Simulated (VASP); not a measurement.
# NdZrS2 (P-6m2) in VASP: further runs

The runs below take NdZrS2 through relaxation of cell and atoms, relaxation of shape and atoms at fixed volume, with PBE.

Program: VASP 6.6.1. These are calculated values, not measurements. Logs are shortened: lines on timing, memory, paths and dates and some standing lists are left out, and cuts for length are marked.

### 1 The cell of the first run

The structure is hexagonal, space group P-6m2 (No. 187). The conventional cell has a = 3.632 Å, b = 3.632 Å, c = 7.272 Å, α = 90.00°, β = 90.00°, γ = 120.00°. Within 3.8 Å of Nd (site symmetry -6m2) lie 6 S at 2.90 Å and 6 Nd at 3.63 Å and 2 Zr at 3.64 Å. Zr (site symmetry -6m2) has 6 S at 2.66 Å and 6 Zr at 3.63 Å and 2 Nd at 3.64 Å within 3.7 Å. S (site symmetry 3m) has 3 Zr at 2.66 Å and 3 Nd at 2.90 Å and 7 S at 3.26 to 3.63 Å within 3.7 Å.

The cell was generated, and may not be a known phase.

### 2 Relaxation of cell and atoms, PBE

INCAR

```
PREC = Accurate
ENCUT = 500
EDIFF = 1E-7
ISMEAR = 0
SIGMA = 0.1
LREAL = False
LASPH = True
NELM = 200
ALGO = Normal
ISIF = 3
LWAVE = False
LCHARG = False
GGA = PE
IBRION = 2
NSW = 100
EDIFFG = -0.01
GGA_COMPAT = False
NELMIN = 4
LMAXMIX = 6
```

KPOINTS

```
Automatic mesh
0
Gamma
  12 12 6
```

POSCAR

```
NdZrS2
1.0
    3.6323596311      0.0000000000      0.0000000000
   -1.8161798155      3.1457157162      0.0000000000
    0.0000000000      0.0000000000      7.2718395574
Nd Zr S
1 1 2
Direct
    0.6666666667      0.3333333333      0.5000000000
    0.6666666667      0.3333333333      0.0000000000
    0.3333333333      0.6666666667      0.2241752868
    0.3333333333      0.6666666667      0.7758247132
```

Potentials or basis: VASP PAW PBE potentials, release 64 (Nd_3, Zr_sv, S), 4f in core.

Command:

```bash
$ cat potpaw_PBE.64/Nd_3/POTCAR potpaw_PBE.64/Zr_sv/POTCAR potpaw_PBE.64/S/POTCAR > POTCAR
$ mpirun -np 1 vasp_std > vasp.out
```

OUTCAR:

```text
PREC = Accurate
   ENCUT = 500
   EDIFF = 1E-7
   ISMEAR = 0
   LREAL = False
   LASPH = True
   NELM = 200
   ISIF = 3
   GGA = PE
   IBRION = 2
   NSW = 100
   EDIFFG = -0.01
   NELMIN = 4

 ion  position               nearest neighbor table
   1  0.667  0.333  0.500-   3 2.90   4 2.90   3 2.90   4 2.90   3 2.90   4 2.90   2 3.64   2 3.64

   2  0.667  0.333  0.000-   3 2.66   4 2.66   3 2.66   4 2.66   3 2.66   4 2.66   1 3.64   1 3.64

   3  0.333  0.667  0.224-   2 2.66   2 2.66   2 2.66   1 2.90   1 2.90   1 2.90
   4  0.333  0.667  0.776-   2 2.66   2 2.66   2 2.66   1 2.90   1 2.90   1 2.90

  LATTYP: Found a hexagonal cell.
 ALAT       =     3.6323596311
 C/A-ratio  =     2.0019602396

  Lattice vectors:

 A1 = (   3.6323596311,   0.0000000000,   0.0000000000)
 A2 = (  -1.8161798155,   3.1457157162,   0.0000000000)
 A3 = (   0.0000000000,   0.0000000000,   7.2718395574)

Analysis of symmetry for initial positions (statically):
=====================================================================
 Subroutine PRICEL returns:
 Original cell was already a primitive cell.

 Routine SETGRP: Setting up the symmetry group for a
 hexagonal supercell.

 Subroutine GETGRP returns: Found 12 space group operations
 (whereof 12 operations were pure point group operations)
 out of a pool of 24 trial point group operations.

The static configuration has the point symmetry D_3h.

Analysis of symmetry for dynamics (positions and initial velocities):
=====================================================================
 Subroutine PRICEL returns:
 Original cell was already a primitive cell.

 Routine SETGRP: Setting up the symmetry group for a
 hexagonal supercell.

 Subroutine GETGRP returns: Found 12 space group operations
 (whereof 12 operations were pure point group operations)
 out of a pool of 24 trial point group operations.

The dynamic configuration has the point symmetry D_3h.

 Subroutine INISYM returns: Found 12 space group operations
 (whereof 12 operations are pure point group operations),
 and found     1 'primitive' translations

----------------------------------------------------------------------------------------

                                     Primitive cell

  volume of cell :      83.0907

  direct lattice vectors                    reciprocal lattice vectors
     3.632359631  0.000000000  0.000000000     0.275303137  0.158946340  0.000000000
    -1.816179815  3.145715716  0.000000000     0.000000000  0.317892680  0.000000000
[... 99 lines left out ...]
   PSTRESS=    0.0 pullay stress
   NELECT =      35.0000    total number of electrons
   NUPDOWN=      -1.0000    fix difference up-down
   EMIN   =  10.00;   EMAX   =-10.00  energy-range for DOS
   EFERMI =   0.00;   METHOD = LEGACY
   ISMEAR =     0;   SIGMA  =   0.10  broadening in eV -4-tet -1-fermi 0-gaus
   EFERMI_NEDOS =   21; number of points for ismear=-14 and -15
   IALGO  =     38    algorithm
   IMIX   =      4    mixing-type and parameters
     AMIX     =   0.40;   BMIX     =  1.00
     AMIX_MAG =   1.60;   BMIX_MAG =  1.00
  volume/ion in A,a.u.               =      20.77       140.18
  Fermi-wavevector in a.u.,A,eV,Ry     =   1.227194  2.319061 20.490452  1.506006
  Thomas-Fermi vector in A             =   2.362167
   LORBIT       =      0    0 simple, 1 ext, 2 COOP (PROOUT), +10 PAW based schemes
   GGA     = PE    functional components
   LHFCALC =     F    Hartree Fock is set to
   AEXX    =    0.0000 exact exchange contribution
   IVDW    =     0    specifies the selected vdW correction
   LEPSILON=     F    determine dielectric tensor
   LRPA    =     F    only Hartree local field effects (RPA)
 conjugate gradient relaxation of ions
 non-spin polarized calculation
 Gauss-broadening in eV      SIGMA  =   0.10
  energy-cutoff  :      500.00
  volume of cell :       83.09
 maximum number of plane-waves:      2139
 NGX is ok and might be reduce to    28

--------------------------------------- Ionic step        1  -------------------------------------------

 number of electron      35.0000000 magnetization

 Free energy of the ion-electron system (eV)
  ---------------------------------------------------
  ext. energy  EPLUGINS =         0.00000000
  ---------------------------------------------------
  free energy    TOTEN  =       -28.22696356 eV

  energy without entropy =      -28.20991355  energy(sigma->0) =      -28.21843856

------------------------ aborting loop because EDIFF is reached ----------------------------------------

  FORCE on cell =-STRESS in cart. coord.  units (eV):
  Direction    XX          YY          ZZ          XY          YZ          ZX
  --------------------------------------------------------------------------------------
  -------------------------------------------------------------------------------------
  Total        0.0048595      0.0048595      0.3680378      0.0000000      0.0000000      0.0000000
  in kB        0.0937012      0.0937012      7.0966021      0.0000000      0.0000000      0.0000000
  external PRESSURE =       2.4280015 kB  Pullay stress =       0.0000000 kB
[... 177 lines left out ...]
--------------------------------------- Ionic step        6  -------------------------------------------

 number of electron      34.9999999 magnetization

 Free energy of the ion-electron system (eV)
  ---------------------------------------------------
  ext. energy  EPLUGINS =         0.00000000
  ---------------------------------------------------
  free energy    TOTEN  =       -28.22857087 eV

  energy without entropy =      -28.21131728  energy(sigma->0) =      -28.21994407

 E-fermi :   7.4246     XC(G=0): -10.7667

 val. band max:        7.4209366002   @ k =   0.2500   0.1667   0.1667
 cond. band min:       7.4331642412   @ k =   0.0833   0.0000   0.5000
 fundamental gap:      0.0122276411
 Fermi energy:         7.4245860307

 k-point     1 :       0.0000    0.0000    0.0000
  band No.  band energies     occupation
      1     -41.9064      2.00000
      2     -30.5342      2.00000
      3     -20.0402      2.00000
      4     -19.8365      2.00000
      5     -19.8365      2.00000
      6     -12.0396      2.00000
[... 565 lines left out ...]
     20       9.6228      0.00000
     21       9.8733      0.00000

 [... further k-points ...]

------------------------ aborting loop because EDIFF is reached ----------------------------------------

  FORCE on cell =-STRESS in cart. coord.  units (eV):
  Direction    XX          YY          ZZ          XY          YZ          ZX
  --------------------------------------------------------------------------------------
  -------------------------------------------------------------------------------------
  Total        0.0054720      0.0054720     -0.0054792      0.0000000     -0.0000000      0.0000000
  in kB        0.1052943      0.1052943     -0.1054338      0.0000000     -0.0000000      0.0000000
  external PRESSURE =       0.0350516 kB  Pullay stress =       0.0000000 kB
[... 19 lines left out ...]
  FREE ENERGIE OF THE ION-ELECTRON SYSTEM (eV)
  ---------------------------------------------------
  free  energy   TOTEN  =       -28.2285708680 eV

  energy  without entropy=      -28.2113172788  energy(sigma->0) =      -28.21994407

 reached required accuracy - stopping structural energy minimisation
```

CONTCAR:

```text
NdZrS2
   1.00000000000000
     3.6255293787825758   -0.0000000000001087   -0.0000000000000000
    -1.8127646893414759    3.1398005441789842    0.0000000000000000
     0.0000000000000000   -0.0000000000000000    7.3143753379665339
  Nd              Zr              S
     1     1     2
Direct
     0.6666666667000030    0.3333333332999970    0.5000000000000000
     0.6666666667000030    0.3333333332999970    0.0000000000000000
     0.3333333332999970    0.6666666667000030    0.2230289644792040
     0.3333333332999970    0.6666666667000030    0.7769710355207958

  0.00000000E+00  0.00000000E+00  0.00000000E+00
  0.00000000E+00  0.00000000E+00  0.00000000E+00
  0.00000000E+00  0.00000000E+00  0.00000000E+00
  0.00000000E+00  0.00000000E+00  0.00000000E+00
```

It took 8.5 min on 1 thread of Intel Xeon 6975P-C (Granite Rapids), shared host; peak memory 0.31 GiB.

What came out:

```yaml
Free_energy: -28.2286 eV
Relaxed_volume: 20.82 Å³/atom
Relaxed_cell: a = 3.626 Å, b = 3.626 Å, c = 7.314 Å, α = 90.00°, β = 90.00°, γ = 120.00°
Space_group_after_relaxing_to_0.1_Å: P-6m2 (No. 187)
Energy_gained_by_relaxing: 0.4 meV/atom
Ionic_steps: 6
Pressure_after_relaxing: 0.0 GPa
Largest_force_after_relaxing: 0.004 eV/Å
Band_gap_on_the_k_mesh: zero (an odd number of electrons rules out a gap without spin polarisation)
```

Forces on the atoms (eV/Å):
```
Nd   0.000  0.000  0.000
Zr   0.000  0.000  0.000
S    0.000  0.000 -0.004
S    0.000  0.000  0.004
```

The path:
```csv
step,energy change (eV),largest force (eV/Å),pressure (GPa),volume (Å³)
1,0.0000,0.0635,0.24,83.09
2,-0.0010,0.0555,-0.26,83.47
3,-0.0010,0.0555,-0.26,83.47
4,-0.0016,0.0153,0.00,83.26
5,-0.0016,0.0128,0.02,83.24
6,-0.0016,0.0040,0.00,83.26
```

Final structure:
```xyz
4
Lattice="3.6255 0.0000 0.0000 -1.8128 3.1398 0.0000 0.0000 0.0000 7.3144" Properties=species:S:1:pos:R:3 pbc="T T T"
Nd    1.8128    1.0466    3.6572
Zr    1.8128    1.0466    0.0000
S     0.0000    2.0932    1.6313
S     0.0000    2.0932    5.6831
```

Levels at points of the mesh, in eV from the Fermi level:
| k point | band 16 | band 17 | band 18 | band 19 | band 20 | band 21 |
| --- | --- | --- | --- | --- | --- | --- |
| (0.00, 0.00, 0.00) | -2.69 | -1.88 | 0.70 | 0.70 | 1.73 | 2.01 |
| (0.50, 0.00, 0.00) | -3.01 | -1.53 | 0.05 | 2.19 | 2.89 | 2.95 |
| (0.00, 0.00, 0.50) | -3.00 | 0.09 | 0.38 | 0.92 | 0.92 | 1.19 |
| (0.50, 0.00, 0.50) | -3.54 | -0.61 | -0.30 | 1.91 | 2.06 | 2.62 |

Caveat: spin-orbit coupling is left out, which moves the levels of the heavy elements; the 4f electrons are frozen in the core, so they carry no moment and show no levels; an odd number of electrons without spin polarisation forces a metal; a magnetic or distorted state may lie lower; the run has no spin polarisation. Spin polarisation is off, so any magnetic state and its effect on volume and gap are missing.

### 3 Relaxation of cell and atoms, PBE

INCAR, as its differences from that of step 2:

```diff
@@ -14,4 +14,4 @@
 IBRION = 2
-NSW = 100
-EDIFFG = -0.01
+NSW = 80
+EDIFFG = -0.001
 GGA_COMPAT = False
```

KPOINTS

```
regular mesh
0
Gamma
  12 12 6
```

POSCAR

```
NdZrS2
1.0
    3.6262103527      0.0000000000      0.0000000000
   -1.8131051763      3.1403902849      0.0000000000
    0.0000000000      0.0000000000      7.3092275676
Nd Zr S
1 1 2
Direct
    0.6666666667      0.3333333333      0.5000000000
    0.6666666667      0.3333333333      0.0000000000
    0.3333333333      0.6666666667      0.2229939308
    0.3333333333      0.6666666667      0.7770060692
```

Potentials or basis: VASP PAW PBE potentials, release 64 (Nd_3, Zr_sv, S), 4f in core.

Command:

```bash
$ cat potpaw_PBE.64/Nd_3/POTCAR potpaw_PBE.64/Zr_sv/POTCAR potpaw_PBE.64/S/POTCAR > POTCAR
$ mpirun -np 1 vasp_std > vasp.out
```

Wall time 11 min (1 thread of Intel Xeon 6975P-C (Granite Rapids), shared host); peak memory 0.3 GiB.

The run converged. Its results:

```yaml
Free_energy: -28.2286 eV
Relaxed_volume: 20.82 Å³/atom
Relaxed_cell: a = 3.626 Å, b = 3.626 Å, c = 7.314 Å, α = 90.00°, β = 90.00°, γ = 120.00°
Space_group_after_relaxing_to_0.1_Å: P-6m2 (No. 187)
Energy_gained_by_relaxing: 0.0 meV/atom
Ionic_steps: 10
Pressure_after_relaxing: 0.0 GPa
Band_gap_on_the_k_mesh: zero (an odd number of electrons rules out a gap without spin polarisation)
```

Final structure:
```cif
data_structure
_symmetry_space_group_name_H-M 'P 1'
_symmetry_Int_Tables_number 1
_cell_length_a 3.6258
_cell_length_b 3.6258
_cell_length_c 7.3139
_cell_angle_alpha 90.000
_cell_angle_beta 90.000
_cell_angle_gamma 120.000
_cell_volume 83.27
loop_
_atom_site_label
_atom_site_type_symbol
_atom_site_fract_x
_atom_site_fract_y
_atom_site_fract_z
_atom_site_occupancy
Nd1 Nd 0.66667 0.33333 0.50000 1
Zr1 Zr 0.66667 0.33333 0.00000 1
S1 S 0.33333 0.66667 0.22299 1
S2 S 0.33333 0.66667 0.77701 1
```

Levels at points of the mesh, in eV from the Fermi level:
```csv
k point,band 16,band 17,band 18,band 19,band 20,band 21
"(0.00, 0.00, 0.00)",-2.69,-1.88,0.70,0.70,1.72,2.01
"(0.50, 0.00, 0.00)",-3.01,-1.53,0.05,2.19,2.89,2.95
"(0.00, 0.00, 0.50)",-3.00,0.09,0.38,0.92,0.92,1.19
"(0.50, 0.00, 0.50)",-3.54,-0.61,-0.30,1.91,2.06,2.62
```

Caveat: spin-orbit coupling is left out, which moves the levels of the heavy elements; the 4f electrons are frozen in the core, so they carry no moment and show no levels; an odd number of electrons without spin polarisation forces a metal; a magnetic or distorted state may lie lower; the run has no spin polarisation.

### 4 Relaxation of shape and atoms at fixed volume, PBE (21.43 Å³/atom)

This run uses another cell than the first one, of 21.43 Å³/atom.

INCAR

```
SYSTEM = NdZrS2
PREC = Accurate
ENCUT = 500
EDIFF = 1E-7
ISMEAR = 0
SIGMA = 0.1
LREAL = .False.
LASPH = .True.
NELM = 200
ALGO = Normal
ISIF = 4
LWAVE = .False.
LCHARG = .False.
GGA = PE
IBRION = 2
NSW = 50
EDIFFG = -0.01
GGA_COMPAT = .False.
NELMIN = 4
LMAXMIX = 6
```

KPOINTS

```
Automatic mesh
0
Gamma
  12 12 6
  0 0 0
```

POSCAR

```
NdZrS2
1.0
    3.6621157606      0.0000000000      0.0000000000
   -1.8310578803      3.1714852803      0.0000000000
    0.0000000000      0.0000000000      7.3816008642
Nd Zr S
1 1 2
Direct
    0.6666666667      0.3333333333      0.5000000000
    0.6666666667      0.3333333333      0.0000000000
    0.3333333333      0.6666666667      0.2229939308
    0.3333333333      0.6666666667      0.7770060692
```

Command:

```bash
$ cat potpaw_PBE.64/Nd_3/POTCAR potpaw_PBE.64/Zr_sv/POTCAR potpaw_PBE.64/S/POTCAR > POTCAR
$ mpirun -np 1 vasp_std > vasp.out
```

Run time: 4.7 min. Hardware: 1 thread of Intel Xeon 6975P-C (Granite Rapids), shared host; peak memory 0.3 GiB.

The run converged. Its results:

* Free energy: -28.2078 eV
* Energy gained by relaxing: 0.2 meV/atom
* Ionic steps: 3
* Pressure after relaxing: -2.7 GPa
* Largest force after relaxing: 0.010 eV/Å
* Band gap on the k mesh: zero (an odd number of electrons rules out a gap without spin polarisation)

Forces on the atoms (eV/Å):
```
Nd   0.000  0.000  0.000
Zr   0.000  0.000  0.000
S    0.000  0.000 -0.010
S    0.000  0.000  0.010
```

Step by step:
```
step  energy change (eV)  largest force (eV/Å)  pressure (GPa)  volume (Å³)
   1              0.0000                0.0688           -2.83        85.73
   2             -0.0006                0.0270           -2.76        85.73
   3             -0.0006                0.0099           -2.73        85.73
```

Final structure:
```cif
data_structure
_symmetry_space_group_name_H-M 'P 1'
_symmetry_Int_Tables_number 1
_cell_length_a 3.6670
_cell_length_b 3.6670
_cell_length_c 7.3620
_cell_angle_alpha 90.000
_cell_angle_beta 90.000
_cell_angle_gamma 120.000
_cell_volume 85.73
loop_
_atom_site_label
_atom_site_type_symbol
_atom_site_fract_x
_atom_site_fract_y
_atom_site_fract_z
_atom_site_occupancy
Nd1 Nd 0.66667 0.33333 0.50000 1
Zr1 Zr 0.66667 0.33333 0.00000 1
S1 S 0.33333 0.66667 0.22237 1
S2 S 0.33333 0.66667 0.77763 1
```

Levels at points of the mesh, in eV from the Fermi level:
```csv
k point,band 14,band 15,band 16,band 17,band 18,band 19,band 20,band 21
"(0.00, 0.00, 0.00)",-2.98,-2.98,-2.67,-1.81,0.70,0.70,1.58,1.95
"(0.50, 0.00, 0.00)",-4.15,-3.85,-3.02,-1.45,0.03,2.16,2.77,2.85
"(0.00, 0.00, 0.50)",-3.38,-3.00,-3.00,0.11,0.39,0.91,0.91,1.17
"(0.50, 0.00, 0.50)",-3.77,-3.76,-3.52,-0.58,-0.28,1.87,1.99,2.51
```

Caveat: spin-orbit coupling is left out, which moves the levels of the heavy elements; the 4f electrons are frozen in the core, so they carry no moment and show no levels; an odd number of electrons without spin polarisation forces a metal; a magnetic or distorted state may lie lower; the run has no spin polarisation. With open d or f shells a metallic result of PBE can be an artefact of self-interaction; +U or a hybrid may open a gap.

### 5 The runs side by side

| task | cell | gap on the mesh (eV) | pressure (GPa) | relaxed volume (Å³/atom) |
| --- | --- | --- | --- | --- |
| relaxation of cell and atoms | relaxed from a = 3.632, b = 3.632, c = 7.272 Å, angles 90.0, 90.0, 120.0°, 4 atoms, atomic positions A | none | 0.0 | 20.82 |
| relaxation of cell and atoms | relaxed from a = 3.626, b = 3.626, c = 7.309 Å, angles 90.0, 90.0, 120.0°, 4 atoms, atomic positions B | none | 0.0 | 20.82 |
| relaxation of shape and atoms at fixed volume | relaxed from a = 3.662, b = 3.662, c = 7.382 Å, angles 90.0, 90.0, 120.0°, 4 atoms, atomic positions B | none | -2.7 | - |

Alike in all rows: level PBE; potentials or basis VASP PAW PBE potentials, release 64 (Nd_3, Zr_sv, S), 4f in core; no spin polarisation; k mesh 12 × 12 × 6; cutoff (eV) 500; smearing gaussian 0.1 eV.

Caveats: spin-orbit coupling is left out, which moves the levels of the heavy elements; the 4f electrons are frozen in the core, so they carry no moment and show no levels; an odd number of electrons without spin polarisation forces a metal; a magnetic or distorted state may lie lower; the run has no spin polarisation.

Absolute energies hang on the potentials; compare differences alone.
